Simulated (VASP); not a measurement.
A run of VASP 6.6.1 is set up as follows.

Contents of INCAR:

```
SYSTEM = H
PREC = Accurate ; ENCUT = 400
EDIFF = 1E-8 ; ISMEAR = -1
SIGMA = 0.05 ; LREAL = .FALSE.
LASPH = .TRUE. ; NELM = 120
ALGO = Normal ; ISIF = 2
LWAVE = .FALSE. ; LCHARG = .FALSE.
GGA = PE ; LEFG = .TRUE.
NBANDS = 8 ; GGA_COMPAT = .FALSE.
```

The input KPOINTS:

```
regular mesh
0
G
  14 14 14
  0 0 0
```

Contents of POSCAR:

```
H
1.0
    0.0000000000      1.5059440058      1.5059440058
    1.5059440058      0.0000000000      1.5059440058
    1.5059440058      1.5059440058      0.0000000000
H
2
Direct
    0.0000000000      0.0000000000      0.0000000000
    0.2666008828      0.2666008828      0.2333991172
```

Potentials or basis: VASP PAW PBE potentials, release 64 (H).

Launch:

```bash
$ cat potpaw_PBE.64/H/POTCAR > POTCAR
$ mpirun -np 1 vasp_std > vasp.out
```

**Question.** Estimate the pressure.

**Answer.** -2.0 GPa.

**Question.** What does it give for the largest force?

**Answer.** 0.219 eV/Å.

**Question.** What does it give for the band gap on the k mesh?

**Answer.** Zero (band 1 reaches 2.51 eV, above the bottom of band 2 at 1.58 eV).

Stress tensor (GPa, compression positive):
```
-2.11  7.28  0.00
 7.28 -2.11  0.00
 0.00  0.00 -1.88
```

Caveat: the cell differs from its parent crystal (atom 2 (H) moved by [0.0, 0.0, 0.05] A); without QUAD_EFG the Cq values of the log hold for a quadrupole moment of 1 mb, not for the nuclei.

Time and hardware: the VASP run behind this (2 atoms in its input) needed 9.6 s of wall time on one MPI rank of Intel Xeon Platinum 8488C (Sapphire Rapids). The host was shared with other jobs.
